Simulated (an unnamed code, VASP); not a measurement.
## Two plane-wave programs on HfSb3Pb2

Contents of INCAR:

```
SYSTEM = HfSb3Pb2
PREC     = Accurate       ! precision mode
ENCUT    = 600            ! plane-wave cutoff, eV
EDIFF    = 1E-7           ! SCF threshold, eV
ISMEAR   = 0              ! smearing method
SIGMA    = 0.1            ! smearing width, eV
LREAL    = .False.        ! projectors in reciprocal space
LASPH    = .True.         ! aspherical terms in the spheres
NELM     = 80             ! most SCF steps
ALGO     = Normal         ! electronic algorithm
ISIF     = 3              ! what is computed and relaxed
LWAVE    = .False.        ! write WAVECAR
LCHARG   = .False.        ! write CHGCAR
GGA      = PE             ! functional
IBRION   = 2              ! ionic algorithm
NSW      = 90             ! ionic steps
EDIFFG   = -0.04          ! ionic threshold
```

File KPOINTS:

```
regular mesh
0
Gamma
  4 4 2
  0 0 0
```

Contents of POSCAR:

```
HfSb3Pb2
1.0
    3.8911879500     -2.4210341300      0.0000000000
    3.8911879500      2.4210341300      0.0000000000
   -2.4748727400      0.0000000000      8.7854092500
Hf Sb Pb
1 3 2
Direct
    0.5000000000      0.5000000000      0.5000000000
    0.0000000000      0.0000000000      0.0000000000
    0.3919968600      0.3919968600      0.0723963800
    0.6080031400      0.6080031400      0.9276036200
    0.7680203400      0.7680203400      0.2820978600
    0.2319796600      0.2319796600      0.7179021400
```

Input for the unnamed code:

```yaml
crystal:
  lattice:
    - [3.89118795, -2.42103413, 0.0]
    - [3.89118795, 2.42103413, 0.0]
    - [-2.47487274, 0.0, 8.78540925]
  atoms:
    - { symbol: Hf, position: [0.5, 0.5, 0.5] }
    - { symbol: Sb, position: [0.0, 0.0, 0.0] }
    - { symbol: Sb, position: [0.39199686, 0.39199686, 0.07239638] }
    - { symbol: Sb, position: [0.60800314, 0.60800314, 0.92760362] }
    - { symbol: Pb, position: [0.76802034, 0.76802034, 0.28209786] }
    - { symbol: Pb, position: [0.23197966, 0.23197966, 0.71790214] }
basis:
  ecutwfc: 420
kpoints:
  mp_grid: { grid: [4, 4, 2] }
hamiltonian:
  xc: pbe
scf:
  occupations: { method: gaussian, width: 0.1 }
  lower_state_search: "off"
output:
  forces: true
  stress: true
  eigenvalues: true
relax:
  adjacent_minimum: "off"
  f_tol: 0.04
  max_steps: 70
  cell: { stress_tol: 0.4 }
```

Alike in both runs: task relaxation of cell and atoms; functional PBE; k mesh 4 × 4 × 2; occupations gaussian, width 0.1 eV; no spin polarisation.

|  | VASP | unnamed code |
| --- | --- | --- |
| version | VASP 6.6.1 | unnamed code |
| potentials or method | VASP PAW PBE potentials, release 64 (Hf_pv, Sb, Pb_d) | scalar-relativistic, plane waves, PAW |
| plane-wave cutoff (eV) | 600 | 420 |
| valence electrons in the cell | 53 | 99 |

The unnamed code gave:

- gap on the k mesh at the Fermi level, each at its own relaxed structure (eV): none
- relaxed volume (Å³/atom): 30.70
- relaxed length of the cell vector where the two differ most in proportion (Å): 9.318

Q: Which values does VASP return?

A: gap on the k mesh at the Fermi level, each at its own relaxed structure (eV): none; relaxed volume (Å³/atom): 30.71; relaxed length of the cell vector where the two differ most in proportion (Å): 9.344.

A gap of «none» marks a metal or a gap that the smearing closes. VASP's potentials hold 53 valence electrons a cell and the unnamed code's 99, so a difference there can come from the potentials and not from the codes.

The k mesh is coarse, so the values compare programs but aren't converged. Spin-orbit coupling is off throughout.

Cost of the runs:

- unnamed code: 218 s of wall time on 1 thread of an Intel Xeon at 2.5 GHz (Skylake/Cascade Lake), started by `dft run input.yaml --threads 1 --pin off --max-ram 2560MiB --backend cpu --events-out ev --progress --plain --runs-dir out`.

Each time is that of a single run on a host shared with other jobs, which can slow it. The unnamed code's time covers its whole relaxation, of 11 steps. The unnamed code was a development build.
